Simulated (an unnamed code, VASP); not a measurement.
Zn in VASP and in the unnamed code

INCAR

```
PREC = Accurate
ENCUT = 520
EDIFF = 1E-6
ISMEAR = 0
SIGMA = 0.15
LREAL = F
LASPH = T
NELM = 80
ALGO = Fast
ISIF = 2
LWAVE = F
LCHARG = F
GGA = PE
NBANDS = 19
```

Contents of KPOINTS:

```
Automatic mesh
0
Gamma
  24 24 10
```

File POSCAR:

```
Zn
1.0
    2.6248260824      0.0000000000      0.0000000000
   -1.3124130412      2.2731660679      0.0000000000
    0.0000000000      0.0000000000      4.7982990000
Zn
2
Direct
    0.3333333333      0.6666666667      0.2500000000
    0.6666666667      0.3333333333      0.7500000000
```

Input for the unnamed code:

```yaml
crystal:
  lattice:
    - [2.6248260824, 0.0, 0.0]
    - [-1.3124130412, 2.2731660679, 0.0]
    - [0.0, 0.0, 4.798299]
  atoms:
    - { symbol: Zn, position: [0.3333333333, 0.6666666667, 0.25] }
    - { symbol: Zn, position: [0.6666666667, 0.3333333333, 0.75] }
basis:
  ecutwfc: 420
kpoints:
  mp_grid: { grid: [24, 24, 10] }
hamiltonian:
  xc: pbe
scf:
  occupations: { method: gaussian, width: 0.15 }
output:
  forces: true
  stress: true
  eigenvalues: true
```

Change from the starting cell: strain -0.015 along x and y, -0.030 along z, atoms carried along.

Alike in both runs: task single point; functional PBE; k mesh 24 × 24 × 10; occupations gaussian, width 0.15 eV; no spin polarisation.

|  | VASP | unnamed code |
| --- | --- | --- |
| version | VASP 6.6.1 | unnamed code |
| potentials or method | VASP PAW PBE potentials, release 64 (Zn) | scalar-relativistic, plane waves, PAW |
| plane-wave cutoff (eV) | 520 | 420 |
| valence electrons in the cell | 24 | 24 |

|  | VASP | unnamed code | unnamed code less VASP |
| --- | --- | --- | --- |
| gap on the k mesh at the Fermi level (eV) | none | none | - |
| pressure (GPa) | 4.9 | 4.5 | -0.40 |
| traceless stress, the component that is largest in VASP (GPa) | 0.39 | 0.54 | +0.149 |

A gap of «none» marks a metal or a gap that the smearing closes. The functional is the same, so the differences come from potentials, cutoffs and numerics.

Run times:

- unnamed code: 8.3 s of wall time on 1 thread of an Arm Neoverse V1, started by `dft run input.yaml --threads 1 --pin off --max-ram 2560MiB --backend cpu --events-out ev --progress --plain --runs-dir out`.

Each run was timed once on a host shared with other jobs, which can slow it. A run may also have computed things that aren't shown. The unnamed code was a development build.
